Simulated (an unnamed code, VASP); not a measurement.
# Two plane-wave programs on AlInAsP3

```
Al In P As
1.0
     3.67032    0.00000    0.00000
     0.00000    3.67032    0.00000
     0.00000    0.00000    8.61252
Al In P As
1 1 3 1
Direct
  0.00000 0.00000 0.74548
  0.50000 0.50000 0.61440
  0.00000 0.00000 0.02657
  0.50000 0.50000 0.02486
  0.50000 0.50000 0.29461
  0.00000 0.00000 0.32310
```

Alike in both runs: task relaxation of cell and atoms; functional PBE; k mesh 6 × 6 × 2; occupations gaussian, width 0.1 eV; no spin polarisation.

|  | VASP | unnamed code |
| --- | --- | --- |
| version | VASP 6.6.1 | unnamed code |
| potentials or method | VASP PAW PBE potentials, release 64 (Al, In_d, P, As) | scalar-relativistic, plane waves, PAW |
| plane-wave cutoff (eV) | 500 | 420 |
| valence electrons in the cell | 36 | 46 |

```tsv
	VASP	unnamed code	unnamed code less VASP
gap on the k mesh at the Fermi level, each at its own relaxed structure (eV)	none	none	-
relaxed volume (Å³/atom)	20.16	20.05	-0.111
relaxed length of the cell vector where the two differ most in proportion (Å)	10.496	10.109	-0.3868
```

A gap of «none» marks a metal or a gap that the smearing closes. VASP's potentials hold 36 valence electrons a cell and the unnamed code's 46, so a difference there can come from the potentials and not from the codes.

The k mesh is coarse, so the values compare programs but aren't converged.

Run times:

|  | VASP | unnamed code |
| --- | --- | --- |
| wall time | not given | 170 s |
| run on | 1 core | 1 thread |
| processor | AMD EPYC 7R13 (Zen 3) | Intel Xeon at 2.5 GHz (Skylake/Cascade Lake) |
| launch command | `mpirun -np 1 vasp_std > vasp.out` | `dft run input.yaml --threads 1 --pin off --max-ram 2560MiB --backend cpu --events-out ev --progress --plain --runs-dir out` |

Each time is that of a single run on a host shared with other jobs, which can slow it. The unnamed code's time covers its whole relaxation, of 12 steps. The unnamed code was a development build. These times show the scale of the cost.
